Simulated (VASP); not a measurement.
# CuP (F-43m) in VASP: single point with PBE+U

Aim: the single point of CuP with PBE+U.

Program: VASP 6.6.1. These are calculated values, not measurements. Logs are shortened: lines on timing, memory, paths and dates and some standing lists are left out, and cuts for length are marked.

### Step 1. The cell of the first run

Symmetry: F-43m, No. 216, cubic system. The conventional cell has a = 5.133 Å, b = 5.133 Å, c = 5.133 Å, α = 90.00°, β = 90.00°, γ = 90.00°. Cu (site symmetry -43m) has 4 P at 2.22 Å within 2.9 Å. Within 2.9 Å of P (site symmetry -43m) lie 4 Cu at 2.22 Å.

### Step 2. Single point, PBE+U, collinear spin

Input file INCAR:

```
SYSTEM = CuP
PREC     = Accurate       ! precision mode
ENCUT    = 600            ! plane-wave cutoff, eV
EDIFF    = 1E-6           ! SCF threshold, eV
ISMEAR   = -1             ! smearing method
SIGMA    = 0.081          ! smearing width, eV
LREAL    = .FALSE.        ! projectors in reciprocal space
LASPH    = .TRUE.         ! aspherical terms in the spheres
NELM     = 200            ! most SCF steps
ALGO     = Normal         ! electronic algorithm
ISIF     = 2              ! what is computed and relaxed
LWAVE    = .FALSE.        ! write WAVECAR
LCHARG   = .TRUE.         ! write CHGCAR
ISPIN    = 2              ! spin polarisation
MAGMOM   = 1 1 0 0        ! initial moments
LORBIT   = 11             ! projections on sites
LMAXMIX  = 4              ! l up to which the mixer works
LDAU     = .TRUE.         ! DFT+U
LDAUTYPE = 2            
LDAUL    = 2 -1           ! shell
LDAUU    = 4.4 0          ! U, eV
LDAUJ    = 0 0          
LDAUPRINT= 1            
GGA      = PE             ! functional
LELF     = .TRUE.         ! ELF
LVHAR    = .TRUE.       
NBANDS   = 28             ! bands
GGA_COMPAT= .FALSE.
```

Input file KPOINTS:

```
regular mesh
0
G
  6 6 5
  0 0 0
```

Input file POSCAR:

```
CuP
1.0
    2.5666100630      2.5666100630      0.0000000000
   -2.5666100630      2.5666100630      0.0000000000
    0.0000000000      0.0000000000      5.1331485672
Cu P
2 2
Direct
    0.0000000000      0.0000000000      0.0000000000
    0.5000000000      0.5000000000      0.5000000000
    0.5000000000      0.0000000000      0.2500000000
    0.0000000000      0.5000000000      0.7500000000
```

Potentials or basis: VASP PAW PBE potentials, release 64 (Cu, P).

Started as:

```console
$ cat potpaw_PBE.64/Cu/POTCAR potpaw_PBE.64/P/POTCAR > POTCAR
$ mpirun -np 1 vasp_std > vasp.out
```

OUTCAR:

```text
SYSTEM = CuP
   PREC = Accurate
   ENCUT = 600
   EDIFF = 1E-6
   ISMEAR = -1
   LREAL = .FALSE.
   LASPH = .TRUE.
   NELM = 200
   ISIF = 2
   ISPIN = 2
   LORBIT = 11
   GGA = PE

 ion  position               nearest neighbor table
   1  0.000  0.000  0.000-   3 2.22   4 2.22   4 2.22   3 2.22
   2  0.500  0.500  0.500-   3 2.22   4 2.22   3 2.22   4 2.22
   3  0.500  0.000  0.250-   1 2.22   2 2.22   2 2.22   1 2.22
   4  0.000  0.500  0.750-   1 2.22   2 2.22   1 2.22   2 2.22

  LATTYP: Found a simple tetragonal cell.
 ALAT       =     3.6297347604
 C/A-ratio  =     1.4141938478

  Lattice vectors:

 A1 = (   2.5666100630,   2.5666100630,   0.0000000000)
 A2 = (  -2.5666100630,   2.5666100630,   0.0000000000)
 A3 = (   0.0000000000,   0.0000000000,   5.1331485672)

Analysis of symmetry for initial positions (statically):
=====================================================================
 Subroutine PRICEL returns following result:

  LATTYP: Found a body centered tetragonal cell.
 ALAT       =     3.6297347604
 C/A-ratio  =     1.4141938478
[... 12 lines left out ...]
 Subroutine GETGRP returns: Found  8 space group operations
 (whereof  8 operations were pure point group operations)
 out of a pool of 16 trial point group operations.

The static configuration has the point symmetry D_2d.

Analysis of symmetry for dynamics (positions and initial velocities):
=====================================================================
 Subroutine PRICEL returns following result:

  LATTYP: Found a body centered tetragonal cell.
 ALAT       =     3.6297347604
 C/A-ratio  =     1.4141938478
[... 12 lines left out ...]
 Subroutine GETGRP returns: Found  8 space group operations
 (whereof  8 operations were pure point group operations)
 out of a pool of 16 trial point group operations.

The dynamic configuration has the point symmetry D_2d.

Analysis of structural, dynamic, and magnetic symmetry:
=====================================================================
 Subroutine PRICEL returns following result:

  LATTYP: Found a body centered tetragonal cell.
 ALAT       =     3.6297347604
 C/A-ratio  =     1.4141938478
[... 12 lines left out ...]
 Subroutine GETGRP returns: Found  8 space group operations
 (whereof  8 operations were pure point group operations)
 out of a pool of 16 trial point group operations.

The overall configuration has the point symmetry D_2d.

 Subroutine INISYM returns: Found  8 space group operations
 (whereof  8 operations are pure point group operations),
 and found     2 'primitive' translations

----------------------------------------------------------------------------------------

                                     Primitive cell

  volume of cell :      33.8146

  direct lattice vectors                    reciprocal lattice vectors
     0.000000000  2.566610063  2.566574284     0.194809491  0.194809491  0.194812207
     0.000000000 -2.566610063  2.566574284     0.194809491 -0.194809491  0.194812207
     2.566610063  0.000000000 -2.566574284     0.389618982  0.000000000  0.000000000

  length of vectors
     3.629709461  3.629709461  3.629709461     0.337421504  0.337421504  0.389618982

  position of ions in fractional coordinates (direct lattice)
     0.000000000  0.000000000  0.000000000
     0.750000000  0.250000000  0.500000000

  ion indices of the primitive-cell ions
   primitive index   ion index
                 1           1
                 2           3

----------------------------------------------------------------------------------------

 KPOINTS: regular mesh
[... 129 lines left out ...]
  0.0000 -0.0000  0.0000  0.9168  0.0000
 -0.0000 -0.0000 -0.0000  0.0000  0.9436

 occupancies and eigenvectors

  o =  0.9157  v =  1.0000  0.0000  0.0000  0.0000  0.0000  0.0000  0.0000  0.0000  0.0000  0.0000      0.0000  0.0000  0.0000  0.0000  0.0000  0.0000  0.0000  0.0000  0.0000  0.0000
  o =  0.9158  v =  0.0000  0.0000  0.0000  0.0000  0.0000  1.0000  0.0000  0.0000  0.0000  0.0000      0.0000  0.0000  0.0000  0.0000  0.0000  0.0000  0.0000  0.0000  0.0000  0.0000
  o =  0.9168  v =  0.0000  0.7577  0.0000  0.6526 -0.0000  0.0000  0.0000  0.0000  0.0000  0.0000      0.0000  0.0000  0.0000  0.0000  0.0000  0.0000  0.0000  0.0000  0.0000  0.0000
  o =  0.9168  v =  0.0000  0.6526  0.0000 -0.7577  0.0000  0.0000  0.0000  0.0000  0.0000  0.0000      0.0000  0.0000  0.0000  0.0000  0.0000  0.0000  0.0000  0.0000  0.0000  0.0000
  o =  0.9168  v =  0.0000  0.0000  0.0000  0.0000  0.0000  0.0000  0.5544 -0.0000  0.8322  0.0000      0.0000  0.0000  0.0000  0.0000  0.0000  0.0000  0.0000  0.0000  0.0000  0.0000
  o =  0.9168  v =  0.0000  0.0000  0.0000  0.0000  0.0000  0.0000  0.8322  0.0000 -0.5544  0.0000      0.0000  0.0000  0.0000  0.0000  0.0000  0.0000  0.0000  0.0000  0.0000  0.0000
  o =  0.9436  v =  0.0000  0.0000  0.0000  0.0000  0.0000  0.0000 -0.0000  1.0000  0.0000 -0.0000      0.0000  0.0000  0.0000  0.0000  0.0000  0.0000  0.0000  0.0000  0.0000  0.0000
  o =  0.9436  v =  0.0000 -0.0000  1.0000  0.0000 -0.0000  0.0000  0.0000  0.0000  0.0000  0.0000      0.0000  0.0000  0.0000  0.0000  0.0000  0.0000  0.0000  0.0000  0.0000  0.0000
  o =  0.9436  v =  0.0000  0.0000  0.0000  0.0000  0.0000  0.0000 -0.0000  0.0000  0.0000  1.0000      0.0000  0.0000  0.0000  0.0000  0.0000  0.0000  0.0000  0.0000  0.0000  0.0000
  o =  0.9437  v =  0.0000 -0.0000  0.0000  0.0000  1.0000  0.0000  0.0000  0.0000  0.0000  0.0000      0.0000  0.0000  0.0000  0.0000  0.0000  0.0000  0.0000  0.0000  0.0000  0.0000

atom =   2  type =  1  l = 2

 onsite density matrix

spin component  1

  0.9157  0.0000  0.0000  0.0000  0.0000
  0.0000  0.9168 -0.0000 -0.0000  0.0000
  0.0000 -0.0000  0.9436  0.0000  0.0000
  0.0000 -0.0000  0.0000  0.9168  0.0000
  0.0000  0.0000  0.0000  0.0000  0.9437

spin component  2

  0.9158  0.0000  0.0000  0.0000  0.0000
  0.0000  0.9168 -0.0000 -0.0000  0.0000
  0.0000 -0.0000  0.9436  0.0000  0.0000
  0.0000 -0.0000  0.0000  0.9168  0.0000
  0.0000  0.0000  0.0000  0.0000  0.9436

 occupancies and eigenvectors

  o =  0.9157  v =  1.0000  0.0000  0.0000  0.0000  0.0000  0.0000  0.0000  0.0000  0.0000  0.0000      0.0000  0.0000  0.0000  0.0000  0.0000  0.0000  0.0000  0.0000  0.0000  0.0000
  o =  0.9158  v =  0.0000  0.0000  0.0000  0.0000  0.0000  1.0000  0.0000  0.0000  0.0000  0.0000      0.0000  0.0000  0.0000  0.0000  0.0000  0.0000  0.0000  0.0000  0.0000  0.0000
  o =  0.9168  v =  0.0000  0.9104  0.0000  0.4137  0.0000  0.0000  0.0000  0.0000  0.0000  0.0000      0.0000  0.0000  0.0000  0.0000  0.0000  0.0000  0.0000  0.0000  0.0000  0.0000
  o =  0.9168  v =  0.0000 -0.4137 -0.0000  0.9104  0.0000  0.0000  0.0000  0.0000  0.0000  0.0000      0.0000  0.0000  0.0000  0.0000  0.0000  0.0000  0.0000  0.0000  0.0000  0.0000
  o =  0.9168  v =  0.0000  0.0000  0.0000  0.0000  0.0000  0.0000  0.0088 -0.0000  1.0000 -0.0000      0.0000  0.0000  0.0000  0.0000  0.0000  0.0000  0.0000  0.0000  0.0000  0.0000
  o =  0.9168  v =  0.0000  0.0000  0.0000  0.0000  0.0000  0.0000  1.0000 -0.0000 -0.0088 -0.0000      0.0000  0.0000  0.0000  0.0000  0.0000  0.0000  0.0000  0.0000  0.0000  0.0000
  o =  0.9436  v =  0.0000  0.0000  0.0000  0.0000  0.0000  0.0000  0.0000  1.0000  0.0000 -0.0000      0.0000  0.0000  0.0000  0.0000  0.0000  0.0000  0.0000  0.0000  0.0000  0.0000
  o =  0.9436  v =  0.0000 -0.0000  1.0000  0.0000  0.0000  0.0000  0.0000  0.0000  0.0000  0.0000      0.0000  0.0000  0.0000  0.0000  0.0000  0.0000  0.0000  0.0000  0.0000  0.0000
  o =  0.9436  v =  0.0000  0.0000  0.0000  0.0000  0.0000  0.0000 -0.0000 -0.0000 -0.0000 -1.0000      0.0000  0.0000  0.0000  0.0000  0.0000  0.0000  0.0000  0.0000  0.0000  0.0000
  o =  0.9437  v =  0.0000 -0.0000  0.0000  0.0000 -1.0000  0.0000  0.0000  0.0000  0.0000  0.0000      0.0000  0.0000  0.0000  0.0000  0.0000  0.0000  0.0000  0.0000  0.0000  0.0000

 number of electron      31.9999990 magnetization      -0.0002774

 Free energy of the ion-electron system (eV)
  ---------------------------------------------------
  ext. energy  EPLUGINS =         0.00000000
  ---------------------------------------------------
  free energy    TOTEN  =       -13.84301836 eV

  energy without entropy =      -13.78249757  energy(sigma->0) =      -13.81275796

 E-fermi :   5.0552     XC(G=0): -10.4147

 val. band max:        5.0397927922   @ k =   0.0000   0.0000   0.4000
 cond. band min:       5.1206408080   @ k =   0.3333   0.0000   0.0000
 fundamental gap:      0.0808480158
 Fermi energy:         5.0552143353

 spin component 1

 k-point     1 :       0.0000    0.0000    0.0000
  band No.  band energies     occupation
      1      -6.9207      1.00000
      2      -4.6850      1.00000
      3      -0.6869      1.00000
      4      -0.0281      1.00000
      5      -0.0280      1.00000
      6      -0.0280      1.00000
[... 1481 lines left out ...]
     27      18.8253      0.00000
     28      18.8479      0.00000

 [... further k-points ...]
[... 5 lines left out ...]
  --------------------------------------------------------------------------------------
  -------------------------------------------------------------------------------------
  Total        1.3749709      1.3749709      1.4145472      0.0000000      0.0000000     -0.0000000
  in kB       32.5739531     32.5739531     33.5115409      0.0000000      0.0000000     -0.0000000
  external PRESSURE =      32.8864824 kB  Pullay stress =       0.0000000 kB

 VOLUME and BASIS-vectors are now :
 -----------------------------------------------------------------------------
  energy-cutoff  :      600.00
  volume of cell :       67.63
      direct lattice vectors                 reciprocal lattice vectors
     2.566610063  2.566610063  0.000000000     0.194809491  0.194809491  0.000000000
    -2.566610063  2.566610063  0.000000000    -0.194809491  0.194809491  0.000000000
     0.000000000  0.000000000  5.133148567     0.000000000  0.000000000  0.194812207

 POSITION                                       TOTAL-FORCE (eV/Angst)
 -----------------------------------------------------------------------------------
      0.00000      0.00000      0.00000        -0.000000     -0.000000     -0.000000
      0.00000      2.56661      2.56657        -0.000000     -0.000000      0.000000
      1.28331      1.28331      1.28329         0.000000      0.000000     -0.000000
     -1.28331      1.28331      3.84986         0.000000      0.000000      0.000000
 -----------------------------------------------------------------------------------
    total drift:                               -0.000000      0.000000      0.000000

  FREE ENERGIE OF THE ION-ELECTRON SYSTEM (eV)
  ---------------------------------------------------
  free  energy   TOTEN  =       -13.8430183611 eV

  energy  without entropy=      -13.7824975674  energy(sigma->0) =      -13.81275796

 total charge

# of ion       s       p       d       tot
------------------------------------------
    1        0.518   0.474   9.251  10.243
    2        0.518   0.474   9.251  10.243
    3        1.076   1.378   0.000   2.454
    4        1.076   1.378   0.000   2.454
--------------------------------------------------
tot          3.187   3.705  18.502  25.394

 magnetization (x)

# of ion       s       p       d       tot
------------------------------------------
    1       -0.000  -0.000  -0.000  -0.000
    2       -0.000  -0.000  -0.000  -0.000
    3        0.000  -0.000   0.000  -0.000
    4        0.000  -0.000   0.000  -0.000
--------------------------------------------------
tot         -0.000  -0.000  -0.000  -0.000
```

Run time: 4 min. Hardware: 1 thread of Intel Xeon 8481C, shared host; peak memory 0.27 GiB.

What came out:

```
Free energy                                           : -13.8430 eV
Pressure                                              : 3.3 GPa
Band gap on the k mesh                                : zero (filled and empty bands overlap)
Net moment                                            : 0.00 μB per cell
Valence electrons inside the program's atomic spheres : Cu 10.24; P 2.45
```

Levels at points of the mesh, in eV from the Fermi level:
Spin up:
```csv
k point,band 13,band 14,band 15,band 16,band 17,band 18,band 19,band 20
"(0.00, 0.00, 0.00)",-3.13,-1.04,-1.04,2.57,2.57,2.57,4.14,4.86
"(0.50, 0.00, 0.00)",-2.17,-2.17,-1.42,-1.42,1.06,1.06,6.34,6.34
"(0.50, 0.50, 0.00)",-3.13,-3.13,-1.04,-1.04,-1.04,-1.04,4.14,4.14
```
Spin down:
| k point | band 13 | band 14 | band 15 | band 16 | band 17 | band 18 | band 19 | band 20 |
| --- | --- | --- | --- | --- | --- | --- | --- | --- |
| (0.00, 0.00, 0.00) | -3.13 | -1.04 | -1.04 | 2.57 | 2.57 | 2.57 | 4.14 | 4.86 |
| (0.50, 0.00, 0.00) | -2.17 | -2.17 | -1.42 | -1.42 | 1.06 | 1.06 | 6.34 | 6.34 |
| (0.50, 0.50, 0.00) | -3.13 | -3.13 | -1.04 | -1.04 | -1.04 | -1.04 | 4.14 | 4.14 |

Eigenvalues of the final occupation matrices:
```tsv
site	spin	trace	eigenvalues
site 1 d	1	4.64	0.92 0.92 0.92 0.94 0.94
site 1 d	2	4.64	0.92 0.92 0.92 0.94 0.94
site 2 d	1	4.64	0.92 0.92 0.92 0.94 0.94
site 2 d	2	4.64	0.92 0.92 0.92 0.94 0.94
```

Caveat: the cell stands under pressure; the U is typed as a test and isn't derived for this compound.

The gap in the log of VASP goes by the Fermi energy; the results here count the filled bands.